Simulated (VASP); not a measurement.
Rb2H3: single point with PBE

Crystal: Rb2H3.

```
Rb H
1.0
     4.82407    0.00000    0.00000
    -2.41204    4.17777    0.00000
     0.00000    0.00000   11.18321
Rb H
2 3
Direct
  0.33333 0.66667 0.50000
  0.66667 0.33333 0.50000
  0.50000 0.00000 0.00000
  0.00000 0.50000 0.00000
  0.50000 0.50000 0.00000
```

The cell was generated, and may not be a known phase.

| Item | Value |
| --- | --- |
| Program | VASP 6.6.1 |
| Task | single point |
| Functional | PBE |
| Potentials or basis | VASP PAW PBE potentials, release 64 (Rb_sv, H) |
| Cutoff | 500 eV |
| k mesh | 6 × 6 × 2 |
| Occupations | gaussian, width 0.1 eV |
| Spin | no spin polarisation |
| Dipole correction | no |
| Further INCAR settings | ALGO = Normal; EDIFF = 1e-06; NBANDS = 18 |

The pressure is 2.2 GPa and the band gap on the k mesh is zero (an odd number of electrons rules out a gap without spin polarisation).

Stress tensor (GPa, compression positive):
```
 3.73  0.00  0.00
 0.00  3.73  0.00
 0.00  0.00 -1.01
```

Levels at points of the mesh, in eV from the Fermi level:
```tsv
k point	band 8	band 9	band 10	band 11	band 12	band 13
(0.00, 0.00, 0.00)	-12.72	-3.10	-1.15	1.19	1.19	1.41
(0.50, 0.00, 0.00)	-12.21	-1.95	-0.90	0.08	0.98	1.21
(0.00, 0.00, 0.50)	-12.72	-3.09	-1.17	1.19	1.19	1.54
(0.50, 0.00, 0.50)	-12.21	-1.95	-0.90	0.08	0.98	1.23
```

Wall time 77 s on 1 thread of Intel Xeon 8481C (shared host), peak memory 0.32 GiB.

Caveat: an odd number of electrons without spin polarisation forces a metal; a magnetic or distorted state may lie lower.
